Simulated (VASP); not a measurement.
A run of VASP 6.6.1:

Contents of INCAR:

```
  PREC = Accurate
  ENCUT = 520
  EDIFF = 1E-6
  ISMEAR = 1
  SIGMA = 0.1
  LREAL = Auto
  LASPH = T
  NELM = 120
  ALGO = Normal
  ISIF = 2
  LWAVE = F
  LCHARG = T
  GGA = PE
  LELF = T
  LVHAR = T
  NBANDS = 136
  GGA_COMPAT = F
```

The input KPOINTS:

```
Automatic mesh
0
Gamma
  3 2 3
```

Contents of POSCAR:

```
Si14Ni16W
1.0
   -5.1384089300      3.3970617500      5.5985038700
    5.1384089300     -3.3970617500      5.5985038700
    5.1384089300      3.3970617500     -5.5985038700
Si W Ni
14 1 16
Direct
    0.1694643310      0.1960179467      0.7818949037
    0.1669504285      0.6934171040      0.3033444224
    0.6684378148      0.2018668304      0.2796119885
    0.3288807206      0.2969641544      0.2081323874
    0.8356811174      0.2966370762      0.7152106357
    0.8395085653      0.7846431124      0.2264911943
    0.3391734421      0.1345548752      0.5411223953
    0.3310043406      0.6174519972      0.0342535375
    0.8285492506      0.1103311565      0.0280188512
    0.8314975783      0.6173347302      0.5416175958
    0.1712595715      0.3834688672      0.4682655811
    0.1774461585      0.8800155777      0.9621211685
    0.6681900824      0.3817590123      0.9682365930
    0.6668973387      0.8828952976      0.4539383648
    0.6545832540      0.7521195545      0.8105209782
    0.4734217216      0.0919249643      0.8736238837
    0.4686559392      0.6003253685      0.3822414262
    0.9699659653      0.0936964065      0.3742613095
    0.9693574638      0.6030135830      0.8881541286
    0.0270308868      0.3946052164      0.1171927491
    0.0249449214      0.8959497228      0.6151115795
    0.5396501381      0.4169667824      0.6280916504
    0.5358161113      0.8966124961      0.1116541107
    0.0320725305      0.4078564671      0.6327465307
    0.0640256541      0.9079401594      0.1561098895
    0.5251469897      0.4068275430      0.1278576734
    0.5003846334      0.9215233554      0.5825376633
    0.4729729427      0.0990338798      0.3648954871
    0.4677220096      0.5785630842      0.8713284244
    0.9650188014      0.0801024752      0.8657391649
    0.9676470513      0.5769469672      0.3744632378
```

Potentials or basis: VASP PAW PBE potentials, release 64 (Si, W_sv, Ni).

Run with:

```bash
$ cat potpaw_PBE.64/Si/POTCAR potpaw_PBE.64/W_sv/POTCAR potpaw_PBE.64/Ni/POTCAR > POTCAR
$ mpirun -np 1 vasp_std > vasp.out
```

Hardware: 1 thread of Intel Xeon 8259CL, on a shared host.

**Question.** How long does it take, and how much memory?

**Answer.** It took 73 min on 1 thread of Intel Xeon 8259CL, on a shared host, peak memory 0.79 GiB. Counts: scf iterations 24, k points 10.
